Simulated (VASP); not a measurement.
Wanted: the native input for a VASP 6.6.1 run.

| Property | Result |
| --- | --- |
| Task | single point |
| Functional | PBE |
| Potentials or basis | VASP PAW PBE potentials, release 64 (Hg) |
| Cutoff | 520 eV |
| k mesh | 18 × 18 × 18 |
| Occupations | gaussian, width 0.1 eV |
| Spin | no spin polarisation |
| Dipole correction | no |
| Further INCAR settings | ALGO = Fast; EDIFF = 1e-06; NBANDS = 25 |

The structure of Hg lies in POSCAR:

```
Hg
1.0
    1.4859303891      0.8579023102      7.4058770064
   -1.4859303891      0.8579023102      7.4058770064
    0.0000000000     -1.7158046203      7.4058770064
Hg
3
Direct
    0.0000000000      0.0000000000      0.0000000000
    0.2351906158      0.2351906158      0.2351906158
    0.7648093842      0.7648093842      0.7648093842
```

This cell differs from its parent crystal: Mg replaced by Hg, lengths x 0.962, strained.

These files were run (other wordings do the same):

INCAR

```
SYSTEM = Hg
PREC = Accurate
ENCUT = 520
EDIFF = 1E-6
ISMEAR = 0
SIGMA = 0.1
LREAL = .False.
LASPH = .True.
NELM = 80
ALGO = Fast
ISIF = 2
LWAVE = .False.
LCHARG = .False.
GGA = PE
NBANDS = 25
```

KPOINTS

```
Automatic mesh
0
Gamma
  18 18 18
  0 0 0
```

Potentials or basis: VASP PAW PBE potentials, release 64 (Hg).

Launch:

```sh
$ cat potpaw_PBE.64/Hg/POTCAR > POTCAR
$ mpirun -np 1 vasp_std > vasp.out
```

Results of the run:

```json
{
 "Pressure": "35.2 GPa",
 "Largest force": "3.012 eV/Å",
 "Band gap on the k mesh": "zero (bands 18 and 19 overlap by 2.43 eV)"
}
```

Caveat: the cell differs from its parent crystal (Mg replaced by Hg, lengths x 0.962, strained); the stress differs along the axes, from 33 to 39 GPa; spin-orbit coupling is left out, which moves the levels of the heavy elements; forces of over 1 eV/Å act on the atoms, so gaps and moduli don't describe the material at rest.

Run time: 63 min on 1 thread of Intel(R) Xeon(R) Platinum 8488C (Sapphire Rapids), on a shared host, peak memory 0.95 GiB.
